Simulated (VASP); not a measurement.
# B9H2N9 in VASP: further runs

Runs on B9H2N9. Level: LDA. Tasks: single point.

Program: VASP 6.6.1. These are calculated values, not measurements. Logs are shortened: lines on timing, memory, paths and dates and some standing lists are left out, and cuts for length are marked.

### 1 The cell of the first run

The cell holds a slab with vacuum, 20 atoms: a = 7.530 Å, b = 7.530 Å, c = 12.000 Å, α = 90.00°, β = 90.00°, γ = 120.00°.

### 2 Single point, LDA

Contents of INCAR:

```
ALGO     = Normal         # electronic algorithm
EDIFF    = 1E-7           # SCF threshold, eV
ENCUT    = 520            # plane-wave cutoff, eV
GGA      = CA             # functional
ISIF     = 2              # what is computed and relaxed
ISMEAR   = 0              # smearing method
LASPH    = True           # aspherical terms in the spheres
LCHARG   = False          # write CHGCAR
LREAL    = Auto         
LWAVE    = False          # write WAVECAR
NBANDS   = 53             # bands
NELM     = 100            # most SCF steps
PREC     = Accurate       # precision mode
SIGMA    = 0.02           # smearing width, eV
```

Contents of KPOINTS:

```
k-points
0
Gamma
  2 2 1
```

Contents of POSCAR:

```
B9H2N9
1.0
    7.5300000000      0.0000000000      0.0000000000
   -3.7650000000      6.5211710000      0.0000000000
    0.0000000000      0.0000000000     12.0000000000
B N H
9 9 2
Direct
    0.0058501594      0.0128142630      0.0726821667
    0.0058234032      0.3461155980      0.0728460000
    0.0058537543      0.6794506692      0.0728308333
    0.3391960283      0.0128725347      0.0728690000
    0.3390778057      0.3460177628      0.0730639167
    0.3391389541      0.6794428485      0.0728448333
    0.6724938021      0.0128194767      0.0726891667
    0.6724738620      0.3460441384      0.0730361667
    0.6725457342      0.6795589320      0.0728770000
    0.2280553209      0.1239140946      0.0727150833
    0.2280660230      0.4572096024      0.0729351667
    0.2280601884      0.7905804034      0.0728601667
    0.5613871156      0.1239248288      0.0727250000
    0.5613833035      0.4572534595      0.0732256667
    0.5613837105      0.7905687491      0.0727313333
    0.8947115970      0.1238967664      0.0727041667
    0.8946807299      0.4572140494      0.0729140000
    0.8947132568      0.7905627686      0.0727291667
    0.4905965299      0.3168443214      0.2856037500
    0.4328184962      0.2106051198      0.3131167500
```

Potentials or basis: VASP PAW LDA potentials, release 64 (B, N, H).

On the command line:

```
> cat potpaw_LDA.64/B/POTCAR potpaw_LDA.64/N/POTCAR potpaw_LDA.64/H/POTCAR > POTCAR
> mpirun -np 1 vasp_std > vasp.out
```

OUTCAR:

```text
EDIFF = 1E-7
   ENCUT = 520
   GGA = CA
   ISIF = 2
   ISMEAR = 0
   LASPH = True
   LREAL = Auto
   NELM = 100
   PREC = Accurate

 ion  position               nearest neighbor table
   1  0.006  0.013  0.073-  10 1.45  16 1.45  18 1.45
   2  0.006  0.346  0.073-  16 1.45  17 1.45  11 1.45
   3  0.006  0.679  0.073-  12 1.45  17 1.45  18 1.45
   4  0.339  0.013  0.073-  10 1.45  13 1.45  12 1.45
   5  0.339  0.346  0.073-  10 1.45  11 1.45  14 1.45
   6  0.339  0.679  0.073-  12 1.45  11 1.45  15 1.45
[... 10 lines left out ...]
  17  0.895  0.457  0.073-   8 1.45   3 1.45   2 1.45
  18  0.895  0.791  0.073-   9 1.45   1 1.45   3 1.45
  19  0.491  0.317  0.286-  20 0.77
  20  0.433  0.211  0.313-  19 0.77

  LATTYP: Found a hexagonal cell.
 ALAT       =     7.5300000000
 C/A-ratio  =     1.5936254980

  Lattice vectors:

 A1 = (   7.5300000000,   0.0000000000,   0.0000000000)
 A2 = (  -3.7650000000,   6.5211710000,   0.0000000000)
 A3 = (   0.0000000000,   0.0000000000,  12.0000000000)

Analysis of symmetry for initial positions (statically):
=====================================================================
 Subroutine PRICEL returns:
 Original cell was already a primitive cell.

 Routine SETGRP: Setting up the symmetry group for a
 hexagonal supercell.

 Subroutine GETGRP returns: Found  1 space group operations
 (whereof  1 operations were pure point group operations)
 out of a pool of 24 trial point group operations.

The static configuration has the point symmetry C_1 .

Analysis of symmetry for dynamics (positions and initial velocities):
=====================================================================
 Subroutine PRICEL returns:
 Original cell was already a primitive cell.

 Routine SETGRP: Setting up the symmetry group for a
 hexagonal supercell.

 Subroutine GETGRP returns: Found  1 space group operations
 (whereof  1 operations were pure point group operations)
 out of a pool of 24 trial point group operations.

The dynamic configuration has the point symmetry C_1 .

 Subroutine INISYM returns: Found  1 space group operations
 (whereof  1 operations are pure point group operations),
 and found     1 'primitive' translations

----------------------------------------------------------------------------------------

                                     Primitive cell
[... 109 lines left out ...]
   NSW    =      0    number of steps for IOM
   IBRION =     -1    ionic relax: 0-MD 1-quasi-New 2-CG
   NFREE  =      0    steps in history (QN), initial steepest desc. (CG)
   ISIF   =      2    stress and relaxation
   ISYM   =      2    0-nonsym 1-usesym 2-fastsym
   POTIM  = 0.5000    time-step for ionic-motion
   TEBEG  =    0.0;   TEEND  =   0.0 temperature during run
   PSTRESS=    0.0 pullay stress
   NELECT =      74.0000    total number of electrons
   NUPDOWN=      -1.0000    fix difference up-down
   EMIN   =  10.00;   EMAX   =-10.00  energy-range for DOS
   EFERMI =   0.00;   METHOD = LEGACY
   ISMEAR =     0;   SIGMA  =   0.02  broadening in eV -4-tet -1-fermi 0-gaus
   EFERMI_NEDOS =   21; number of points for ismear=-14 and -15
   IALGO  =     38    algorithm
   IMIX   =      4    mixing-type and parameters
     AMIX     =   0.40;   BMIX     =  1.00
     AMIX_MAG =   1.60;   BMIX_MAG =  1.00
  volume/ion in A,a.u.               =      29.46       198.82
  Fermi-wavevector in a.u.,A,eV,Ry     =   0.819819  1.549234  9.144526  0.672104
  Thomas-Fermi vector in A             =   1.930692
   LORBIT       =      0    0 simple, 1 ext, 2 COOP (PROOUT), +10 PAW based schemes
   GGA     = CA    functional components
   LHFCALC =     F    Hartree Fock is set to
   AEXX    =    0.0000 exact exchange contribution
   IVDW    =     0    specifies the selected vdW correction
   LEPSILON=     F    determine dielectric tensor
   LRPA    =     F    only Hartree local field effects (RPA)
 non-spin polarized calculation
 Gauss-broadening in eV      SIGMA  =   0.02
  energy-cutoff  :      520.00
  volume of cell :      589.25
 maximum number of plane-waves:     15874
   NGX = 29   NGY = 29   NGZ = 45

 number of electron      74.0000008 magnetization

 Free energy of the ion-electron system (eV)
  ---------------------------------------------------
  ext. energy  EPLUGINS =         0.00000000
  ---------------------------------------------------
  free energy    TOTEN  =      -179.83639786 eV

  energy without entropy =     -179.83639786  energy(sigma->0) =     -179.83639786

 E-fermi :  -3.6324     XC(G=0):  -3.8402

 val. band max:       -3.7765550164   @ k =   0.0000   0.0000   0.0000
 cond. band min:       0.7450582610   @ k =   0.0000   0.0000   0.0000
 fundamental gap:      4.5216132774
 Fermi energy:        -3.6323566242

 k-point     1 :       0.0000    0.0000    0.0000
  band No.  band energies     occupation
      1     -21.1958      2.00000
      2     -19.2645      2.00000
      3     -19.2574      2.00000
      4     -19.2572      2.00000
      5     -19.2542      2.00000
      6     -19.2538      2.00000
[... 197 lines left out ...]
     48       3.5006      0.00000
     49       3.8013      0.00000
 [bands above 49 left out]

------------------------ aborting loop because EDIFF is reached ----------------------------------------

  FORCE on cell =-STRESS in cart. coord.  units (eV):
  Direction    XX          YY          ZZ          XY          YZ          ZX
  --------------------------------------------------------------------------------------
  -------------------------------------------------------------------------------------
  Total       -9.1919527     -9.2098621     -0.2155047      0.0037023     -0.0013018      0.0020264
  in kB      -24.9928944    -25.0415900     -0.5859566      0.0100666     -0.0035395      0.0055099
  external PRESSURE =     -16.8734803 kB  Pullay stress =       0.0000000 kB

 VOLUME and BASIS-vectors are now :
 -----------------------------------------------------------------------------
  energy-cutoff  :      520.00
  volume of cell :      589.25
      direct lattice vectors                 reciprocal lattice vectors
     7.530000000  0.000000000  0.000000000     0.132802125  0.076673346  0.000000000
    -3.765000000  6.521171000  0.000000000     0.000000000  0.153346692  0.000000000
     0.000000000  0.000000000 12.000000000     0.000000000  0.000000000  0.083333333

 POSITION                                       TOTAL-FORCE (eV/Angst)
 -----------------------------------------------------------------------------------
     -0.00419      0.08356      0.87219        -0.002627      0.002908      0.004734
     -1.25928      2.25708      0.87415        -0.000124     -0.005987      0.005642
     -2.51405      4.43081      0.87397        -0.008622      0.000208      0.004479
      2.50568      0.08394      0.87443        -0.000010      0.001739      0.000615
      1.25050      2.25644      0.87677        -0.003149      0.000369     -0.016437
     -0.00439      4.43076      0.87414         0.005255     -0.001120      0.004025
[... 12 lines left out ...]
      2.50127      2.06620      3.42724         0.000159     -0.000826     -0.014344
      2.46620      1.37339      3.75740         0.000629     -0.000883      0.004801
 -----------------------------------------------------------------------------------
    total drift:                               -0.004719      0.005621      0.000256

  FREE ENERGIE OF THE ION-ELECTRON SYSTEM (eV)
  ---------------------------------------------------
  free  energy   TOTEN  =      -179.8363978638 eV

  energy  without entropy=     -179.8363978638  energy(sigma->0) =     -179.83639786
```

Run time: 2.8 min. Hardware: 1 thread of Intel Xeon Platinum 8559C (Emerald Rapids), shared host; peak memory 0.49 GiB.

What came out:

| Property | Result |
| --- | --- |
| Free energy | -179.8364 eV |
| Largest force | 0.017 eV/Å |
| Band gap on the k mesh | 4.52 eV, direct |

Forces on the atoms (eV/Å):
```
B   -0.003  0.003  0.005
B    0.000 -0.006  0.006
B   -0.009  0.000  0.004
B    0.000  0.002  0.001
B   -0.003  0.000 -0.016
B    0.005 -0.001  0.004
B    0.001  0.004  0.005
B    0.004 -0.002 -0.014
B    0.001 -0.003 -0.003
N   -0.001 -0.004 -0.002
N   -0.006  0.002  0.004
N    0.000  0.002  0.003
N    0.000 -0.002 -0.002
N    0.001 -0.003  0.002
N   -0.003  0.003  0.005
N    0.001  0.001 -0.001
N    0.005  0.003  0.004
N    0.005  0.003  0.004
H    0.000 -0.001 -0.014
H    0.001 -0.001  0.005
```

Caveat: the k points lie up to 0.48 Å⁻¹ apart.

### 3 Single point, LDA

Contents of INCAR:

```
PREC = Accurate
ENCUT = 520
EDIFF = 1E-6
ISMEAR = 0
SIGMA = 0.02
LREAL = Auto
LASPH = T
NELM = 100
ALGO = Normal
ISIF = 2
LWAVE = F
LCHARG = F
GGA = CA
NBANDS = 53
```

Contents of KPOINTS:

```
Automatic mesh
0
Gamma
  2 2 1
```

Contents of POSCAR:

```
B9H2N9
1.0
    7.5300000000      0.0000000000      0.0000000000
   -3.7650000000      6.5211710000      0.0000000000
    0.0000000000      0.0000000000     12.0000000000
B N H
9 9 2
Direct
    0.0057055839      0.0138775689      0.0645242500
    0.0064826421      0.3474380598      0.0805395000
    0.0045802176      0.6791468894      0.0775172500
    0.3382400335      0.0109581546      0.0695025833
    0.3356601122      0.3416686972      0.0877777500
    0.3400909555      0.6791505697      0.0775060000
    0.6736912813      0.0138890699      0.0645114167
    0.6715293121      0.3416817317      0.0877760000
    0.6730314743      0.6805553788      0.0797626667
    0.2276781143      0.1232720320      0.0699585833
    0.2290654557      0.4567808450      0.0878654167
    0.2270552984      0.7885873565      0.0713080000
    0.5611153088      0.1232850664      0.0699461667
    0.5591119884      0.4527105638      0.0992790833
    0.5621590788      0.7912259930      0.0690135833
    0.8960383200      0.1265587116      0.0653463333
    0.8932419127      0.4567773181      0.0878707500
    0.8945807021      0.7912177123      0.0690390000
    0.4791945612      0.2928584452      0.2481130833
    0.5517321458      0.4379445041      0.2220087500
```

Potentials or basis: VASP PAW LDA potentials, release 64 (B, N, H).

On the command line:

```
> cat potpaw_LDA.64/B/POTCAR potpaw_LDA.64/N/POTCAR potpaw_LDA.64/H/POTCAR > POTCAR
> mpirun -np 1 vasp_std > vasp.out
```

Wall time 2.8 min (1 thread of Intel Xeon Platinum 8559C (Emerald Rapids), shared host); peak memory 0.49 GiB.

It converged, with:

| Item | Value |
| --- | --- |
| Free energy | -177.6192 eV |
| Largest force | 4.312 eV/Å |
| Band gap on the k mesh | 3.54 eV, direct |

Forces in eV/Å, atoms in the order of the input:
```
B   -0.008 -0.119  0.389
B    0.000 -0.084 -0.032
B    0.074 -0.014 -0.006
B   -0.003  0.076  0.218
B   -0.039  0.349 -0.876
B   -0.076 -0.016 -0.005
B    0.009 -0.121  0.388
B    0.040  0.348 -0.875
B    0.003 -0.883 -0.550
N    0.021  0.040  0.271
N   -0.155 -0.015 -0.235
N    0.000  0.073  0.086
N   -0.021  0.039  0.271
N    0.000  2.445 -3.285
N    0.041 -0.205  0.330
N    0.001 -0.131  0.156
N    0.153 -0.015 -0.235
N   -0.041 -0.204  0.329
H    0.000  2.057  1.314
H    0.000 -3.618  2.347
```

Levels at points of the mesh, in eV from the valence-band top:
```csv
k point,band 34,band 35,band 36,band 37,band 38,band 39,band 40,band 41
"(0.00, 0.00, 0.00)",-2.24,-1.53,-0.86,0.00,3.54,3.66,4.37,4.95
"(0.50, 0.00, 0.00)",-1.90,-1.89,-1.80,-0.09,3.72,4.05,4.29,4.34
"(0.00, 0.50, 0.00)",-1.94,-1.93,-1.75,-0.09,3.59,4.30,4.30,4.44
"(0.50, 0.50, 0.00)",-1.90,-1.89,-1.80,-0.09,3.72,4.05,4.29,4.34
```

Caveat: the k points lie up to 0.48 Å⁻¹ apart.

### 4 Single point, LDA

Contents of INCAR:

```
SYSTEM = B9H2N9
ALGO = Normal
EDIFF = 1E-6
ENCUT = 520
GGA = CA
ISIF = 2
ISMEAR = 0
LASPH = .TRUE.
LCHARG = .FALSE.
LREAL = Auto
LWAVE = .FALSE.
NBANDS = 53
NELM = 100
PREC = Accurate
SIGMA = 0.02
```

Contents of KPOINTS:

```
k-points
0
G
  2 2 1
  0 0 0
```

Contents of POSCAR:

```
B9H2N9
1.0
    7.5300000000      0.0000000000      0.0000000000
   -3.7650000000      6.5211710000      0.0000000000
    0.0000000000      0.0000000000     12.0000000000
B N H
9 9 2
Direct
    0.0138100550      0.0289993929      0.0518515833
    0.0133650221      0.3606272554      0.0783540000
    0.0070288626      0.6892760518      0.0746170000
    0.3415797421      0.0170622730      0.0610604167
    0.3345509586      0.3354963395      0.1059920833
    0.3483480271      0.6892766652      0.0746050000
    0.6812823423      0.0290188679      0.0518360833
    0.6670443640      0.3355089140      0.1059944167
    0.6979440399      0.7298285845      0.0899667500
    0.2312724354      0.1313095455      0.0603045000
    0.2404145612      0.4671884850      0.0905763333
    0.2306631858      0.7952304885      0.0661737500
    0.5661399037      0.1313363811      0.0602889167
    0.5101282367      0.3541682928      0.1756037500
    0.5697759053      0.8095634971      0.0580160000
    0.9039024967      0.1417104382      0.0584985000
    0.8928751722      0.4671803576      0.0905819167
    0.9058701217      0.8095455555      0.0580452500
    0.4384071422      0.2107032617      0.2135250833
    0.6372562494      0.6084283022      0.1624416667
```

On the command line:

```
> cat potpaw_LDA.64/B/POTCAR potpaw_LDA.64/N/POTCAR potpaw_LDA.64/H/POTCAR > POTCAR
> mpirun -np 1 vasp_std > vasp.out
```

Wall time 2.6 min (1 thread of Intel Xeon Platinum 8559C (Emerald Rapids), shared host); peak memory 0.49 GiB.

The run converged. Its results:

```
Free energy            : -174.6426 eV
Largest force          : 0.089 eV/Å
Band gap on the k mesh : 2.48 eV, direct
```

Forces on the atoms (eV/Å):
```
B   -0.002  0.007 -0.015
B    0.001  0.005  0.001
B   -0.004 -0.013  0.001
B   -0.002 -0.004 -0.007
B   -0.019  0.032 -0.005
B    0.005 -0.009  0.001
B    0.004  0.007 -0.015
B    0.018  0.030 -0.006
B    0.003 -0.027 -0.007
N    0.002  0.001 -0.012
N    0.005  0.003  0.002
N    0.001  0.002 -0.002
N   -0.003 -0.001 -0.012
N    0.000  0.067  0.011
N   -0.010 -0.005 -0.001
N    0.000 -0.003 -0.002
N   -0.005  0.005  0.002
N    0.008 -0.003 -0.003
H    0.000 -0.074  0.049
H   -0.001 -0.020  0.019
```

Levels at points of the mesh, in eV from the valence-band top:
```
           k point  band 35  band 36  band 37  band 38  band 39  band 40
(0.00, 0.00, 0.00)    -1.67    -0.96    -0.47     2.82     3.61     3.71
(0.50, 0.00, 0.00)    -1.79    -1.62    -0.15     2.49     3.80     3.95
(0.00, 0.50, 0.00)    -1.69    -1.69     0.00     2.48     3.83     4.07
(0.50, 0.50, 0.00)    -1.79    -1.62    -0.15     2.49     3.80     3.95
```

Caveat: the k points lie up to 0.48 Å⁻¹ apart.

### 5 Single point, LDA

Contents of INCAR:

```
ALGO = Normal
EDIFF = 1E-6
ENCUT = 520
GGA = CA
ISIF = 2
ISMEAR = 0
LASPH = True
LCHARG = False
LREAL = Auto
LWAVE = False
NBANDS = 53
NELM = 100
PREC = Accurate
SIGMA = 0.02
```

Contents of KPOINTS:

```
k-points
0
Gamma
  2 2 1
```

Contents of POSCAR:

```
B9H2N9
1.0
    7.5300000000      0.0000000000      0.0000000000
   -3.7650000000      6.5211710000      0.0000000000
    0.0000000000      0.0000000000     12.0000000000
B N H
9 9 2
Direct
    0.0037316663      0.0087199063      0.0847405000
    0.0051884342      0.3437102017      0.0861590833
    0.0062326478      0.6814907936      0.0876822500
    0.3392147157      0.0117627647      0.0929751667
    0.3320653075      0.3416015314      0.0966125000
    0.3419248125      0.6814907936      0.0876822500
    0.6716549067      0.0087199063      0.0847405000
    0.6762028905      0.3416015314      0.0966125000
    0.6703067849      0.6739469031      0.0490672500
    0.2276362777      0.1231787972      0.0926482500
    0.2282015020      0.4562444383      0.0889994167
    0.2288034107      0.7909401548      0.0921996667
    0.5622091861      0.1231787972      0.0926482500
    0.5623545475      0.4580424283      0.1149653333
    0.5601029662      0.7902356801      0.0800904167
    0.8948130890      0.1229595114      0.0831685833
    0.8947096030      0.4562444383      0.0889994167
    0.8967993805      0.7902356801      0.0800904167
    0.5866141475      0.5065616283      0.1973453333
    0.6445672360      0.6224678052     -0.0499270000
```

On the command line:

```
> cat potpaw_LDA.64/B/POTCAR potpaw_LDA.64/N/POTCAR potpaw_LDA.64/H/POTCAR > POTCAR
> mpirun -np 1 vasp_std > vasp.out
```

Run time: 2 min. Hardware: 1 thread of Intel Xeon Platinum 8559C (Emerald Rapids), shared host; peak memory 0.48 GiB.

It converged, with:

```
Free energy            : -178.6243 eV
Largest force          : 0.072 eV/Å
Band gap on the k mesh : 3.48 eV, direct
```

Forces on the atoms (eV/Å):
```
B   -0.002 -0.008  0.002
B    0.000  0.006 -0.001
B   -0.001 -0.001  0.002
B    0.000  0.007  0.002
B    0.008  0.003 -0.009
B    0.001 -0.001  0.002
B    0.002 -0.008  0.002
B   -0.008  0.003 -0.009
B    0.000 -0.022 -0.010
N    0.000 -0.005  0.002
N   -0.004  0.000  0.000
N    0.000 -0.002 -0.002
N    0.000 -0.005  0.002
N    0.000 -0.007 -0.031
N   -0.002  0.008 -0.002
N    0.000  0.002  0.001
N    0.004  0.000  0.000
N    0.002  0.008 -0.002
H    0.000  0.019  0.069
H    0.000  0.001 -0.016
```

Levels at points of the mesh, in eV from the valence-band top:
```tsv
k point	band 35	band 36	band 37	band 38	band 39	band 40
(0.00, 0.00, 0.00)	-1.61	-0.40	-0.18	3.91	3.96	4.32
(0.50, 0.00, 0.00)	-1.61	-1.18	-0.25	3.91	4.13	4.66
(0.00, 0.50, 0.00)	-1.54	-1.37	0.00	3.48	4.50	4.61
```

Caveat: the k points lie up to 0.48 Å⁻¹ apart.
